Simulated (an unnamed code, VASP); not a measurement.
# One calculation of Sn, two programs

File INCAR:

```
  ALGO = Normal
  EDIFF = 1E-8
  ENCUT = 520
  GGA = CA
  ISIF = 2
  ISMEAR = -1
  LASPH = True
  LCHARG = False
  LEFG = True
  LREAL = False
  LWAVE = False
  NBANDS = 13
  NELM = 100
  PREC = Accurate
  SIGMA = 0.05
```

Contents of KPOINTS:

```
k-points
0
Gamma
  16 16 16
```

Contents of POSCAR:

```
Sn
1.0
   -2.0017645706      2.0017645706      1.6383145356
    2.0017645706     -2.0017645706      1.6383145356
    2.0017645706      2.0017645706     -1.6383145356
Sn
1
Direct
    0.0000000000      0.0000000000      0.0000000000
```

Input for the unnamed code:

```yaml
crystal:
  lattice:
    - [-2.0017645706, 2.0017645706, 1.6383145356]
    - [2.0017645706, -2.0017645706, 1.6383145356]
    - [2.0017645706, 2.0017645706, -1.6383145356]
  atoms:
    - { symbol: Sn, position: [0.0, 0.0, 0.0] }
kpoints:
  mp_grid: { grid: [16, 16, 16] }
scf:
  occupations: { method: fermi_dirac, width: 0.05 }
hamiltonian:
  xc: lda
  pseudopotentials: { kind: paw }
output:
  forces: true
  stress: true
  eigenvalues: true
  efg: { contact_densities: true }
```

Change from the starting cell: functional lda, volume scaled by 0.96, PAW files.

Alike in both runs: task electric field gradients; functional LDA; k mesh 16 × 16 × 16; occupations fermi-dirac, width 0.05 eV; no spin polarisation.

|  | VASP | unnamed code |
| --- | --- | --- |
| version | VASP 6.6.1 | unnamed code |
| potentials or method | VASP PAW LDA potentials, release 64 (Sn_d) | PAW with the unnamed code's default frozen-core files, scalar-relativistic |
| plane-wave cutoff (eV) | 520 | 420 |
| valence electrons in the cell | 14 | 14 |

|  | VASP | unnamed code | unnamed code less VASP |
| --- | --- | --- | --- |
| pressure (GPa) | -1.2 | -1.1 | +0.01 |
| traceless stress, the component that is largest in VASP (GPa) | 0.43 | 0.44 | +0.004 |
| size of Vzz on the site where it differs most (V/Å²) | 12.3 | 13.4 | +1.06 |

LDA's correlation is that of Perdew and Zunger in VASP and of Perdew and Wang (1992) in the unnamed code.

Cost of the runs:

- unnamed code: 3.6 s of wall time on 1 thread (processor not recorded), started by `dft run input.yaml --threads 1 --pin off --max-ram 2048MiB --backend cpu --events-out ev --progress --plain --runs-dir out`.

Each run was timed once on a shared host, so it is rough. A run may also have computed things that aren't shown. The unnamed code was a development build.
